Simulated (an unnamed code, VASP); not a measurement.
**B3C2 in VASP and in the unnamed code**

```
B C
1.0
     1.36961    2.37224    0.00000
    -4.10883    2.37224    0.00000
     0.00000   -1.58149    7.22129
B C
6 4
Direct
  0.60816 0.20272 0.21631
  0.10816 0.70272 0.21631
  0.89184 0.29728 0.78369
  0.39184 0.79728 0.78369
  0.50000 0.50000 0.00000
  0.00000 0.00000 0.00000
  0.39460 0.46487 0.78921
  0.89460 0.96487 0.78921
  0.10540 0.03513 0.21079
  0.60540 0.53513 0.21079
```

Alike in both runs: task single point; functional PBE; k mesh 8 × 6 × 8; occupations gaussian, width 0.2 eV; no spin polarisation.

|  | VASP | unnamed code |
| --- | --- | --- |
| version | VASP 6.6.1 | unnamed code |
| potentials or method | VASP PAW PBE potentials, release 64 (B, C) | scalar-relativistic, plane waves, PAW |
| plane-wave cutoff (eV) | 520 | 420 |
| valence electrons in the cell | 34 | 34 |

|  | VASP | unnamed code | unnamed code less VASP |
| --- | --- | --- | --- |
| gap on the k mesh at the Fermi level (eV) | none | none | - |
| pressure (GPa) | 0.1 | 0.0 | -0.16 |
| traceless stress, the component that is largest in VASP (GPa) | -0.16 | -0.16 | 0.000 |
| rms of the force components (eV/Å) | 0.027 | 0.025 | -0.0018 |

Atom by atom the forces differ by 0.008 eV/Å (rms over components). A gap of «none» marks a metal or a gap that the smearing closes. The functional is the same, so the differences come from potentials, cutoffs and numerics.

How long it took:

|  | VASP | unnamed code |
| --- | --- | --- |
| wall time | not given | 28 s |
| run on | 1 core | 1 thread |
| processor | Intel Xeon Platinum 8488C (Sapphire Rapids) | Intel Xeon at 2.5 GHz (Skylake/Cascade Lake) |
| launch command | `mpirun -np 1 vasp_std > vasp.out` | `dft run input.yaml --threads 1 --pin off --max-ram 2560MiB --backend cpu --events-out ev --progress --plain --runs-dir out` |

Each run was timed once on a shared host, so it is rough. A run may also have computed things that aren't shown. The unnamed code was a development build. These times show the scale of the cost.
